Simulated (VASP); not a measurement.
**SiTeS: single point with HSE06**

SiTeS, a slab with vacuum:

```xyz
3
Lattice="3.5393 0.0000 0.0000 -1.7696 3.0651 0.0000 0.0000 0.0000 29.4439" Properties=species:S:1:pos:R:3 pbc="T T T"
Si    0.0000    0.0000    9.1472
S     0.0000    2.0434   10.3977
Te    1.7696    1.0217    7.4550
```

* Program: VASP 6.6.1
* Task: single point
* Functional: HSE06
* Potentials or basis: VASP PAW PBE potentials, release 64 (Si, S, Te)
* Cutoff: 400 eV
* k mesh: 6 × 6 × 1
* Occupations: fermi-dirac, width 0.02 eV
* Spin: no spin polarisation
* Dipole correction: yes
* Grid for exact exchange (PRECFOCK): Normal
* Further INCAR settings: ALGO = Normal; EDIFF = 1e-06; NBANDS = 15
* Share of exact exchange: 0.25
* Screening parameter: 0.2079 1/Å

```yaml
Largest_force: 0.252 eV/Å
Band_gap_on_the_k_mesh: zero (bands 8 and 9 overlap by 0.66 eV)
```

Forces on the atoms (eV/Å):
```
Si   0.000  0.000  0.115
S    0.000  0.000 -0.252
Te   0.000  0.000  0.137
```

Levels at points of the mesh, in eV from the Fermi level:
| k point | band 4 | band 5 | band 6 | band 7 | band 8 | band 9 | band 10 | band 11 | band 12 | band 13 |
| --- | --- | --- | --- | --- | --- | --- | --- | --- | --- | --- |
| (0.00, 0.00, 0.00) | -2.83 | -2.83 | -2.80 | 0.31 | 0.31 | 1.48 | 3.87 | 4.17 | 4.17 | 4.66 |
| (0.50, 0.00, 0.00) | -7.12 | -4.54 | -4.15 | -2.29 | -1.12 | -0.35 | 3.52 | 4.55 | 5.21 | 5.68 |

Wall time 13 min on 1 thread of Oxide Virtual Turin-like Processor (shared host), peak memory 0.42 GiB.

Caveat: the PAW data sets were made with another functional, which shifts forces and pressure a little; spin-orbit coupling is left out, which moves the levels of the heavy elements.
